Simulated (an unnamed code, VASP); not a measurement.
## CaF in VASP and in the unnamed code

```
Ca F
1.0
     3.78510    0.00000    0.00000
     0.00000    3.78510    0.00000
     0.00000    0.00000    5.40544
Ca F
2 2
Direct
  0.50000 0.50000 0.00000
  0.00000 0.00000 0.00000
  0.50000 0.50000 0.64238
  0.50000 0.50000 0.35762
```

Alike in both runs: task relaxation of cell and atoms; functional PBE; k mesh 4 × 4 × 4; occupations gaussian, width 0.1 eV; no spin polarisation.

|  | VASP | unnamed code |
| --- | --- | --- |
| version | VASP 6.6.1 | unnamed code |
| potentials or method | VASP PAW PBE potentials, release 64 (Ca_sv, F), cutoff 600 eV | scalar-relativistic, plane waves, PAW |
| valence electrons in the cell | 34 | 34 |

The unnamed code gave:

| Property | Result |
| --- | --- |
| gap on the k mesh at the Fermi level, each at its own relaxed structure (eV) | none |
| relaxed volume (Å³/atom) | 54.04 |
| relaxed cell length with the largest relative difference (Å) | 5.335 |

Task: Which values does VASP return?

Result: gap on the k mesh at the Fermi level, each at its own relaxed structure (eV): none; relaxed volume (Å³/atom): 36.06; relaxed cell length with the largest relative difference (Å): 4.661.

A gap of «none» marks a metal or a gap that the smearing closes. One of these differences is far larger than is usual between the two programs; its cause wasn't traced.

The k mesh is coarse, so the values compare programs but aren't converged. Noted on VASP's run: the volume moved by over 15 %.

Cost of the runs:

|  | VASP | unnamed code |
| --- | --- | --- |
| wall time | not given | 30 s |
| run on | 1 core | 1 thread |
| processor | AMD EPYC 7R13 (Zen 3) | AMD EPYC 9R14 (Zen 4) |
| launch command | `mpirun -np 1 vasp_std > vasp.out` | `dft run input.yaml --threads 1 --pin off --max-ram 2560MiB --backend cpu --events-out ev --progress --plain --runs-dir out` |

Each run was timed once on a shared host, so it is rough. The unnamed code's time covers its whole relaxation, of 19 steps. The unnamed code was a development build.
